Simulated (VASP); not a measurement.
Ni, 4 atoms in the cell. It takes space group Fm-3m (No. 225, cubic). The conventional cell has a = 3.542 Å, b = 3.542 Å, c = 3.542 Å, α = 90.00°, β = 90.00°, γ = 90.00°. Within 3.3 Å of Ni (site symmetry m-3m) lie 12 Ni at 2.50 Å. 

```yaml
Program: VASP 6.6.1
Task: single point
Functional: LDA
Potentials_or_basis: VASP PAW LDA potentials, release 64 (Ni)
Cutoff: 600 eV
k_mesh: 3 × 3 × 3
Occupations: fermi-dirac, width 0.1 eV
Spin: non-collinear spin, typed start
Starting_moments: "[[-0.298, 0.941, -1.259], [1.119, -0.624, -2.602], [1.628, 0.766, 0.61], [-0.236, 0.52, -0.185]] μB"
Dipole_correction: no
Further_INCAR_settings: ALGO = Normal; EDIFF = 1e-06; NBANDS = 54
```

Potentials or basis: VASP PAW LDA potentials, release 64 (Ni).

The run is started by

```bash
$ cat potpaw_LDA.64/Ni/POTCAR > POTCAR
$ mpirun -np 1 vasp_ncl > vasp.out
```

Hardware: 1 thread of Intel Xeon 8481C, with other jobs on the host.

Task: How long does it take, and how much memory?

Result: Run time: 110 s on 1 thread of Intel Xeon 8481C, on a shared host, peak memory 0.24 GiB. Counts: scf iterations 19, k points 14.
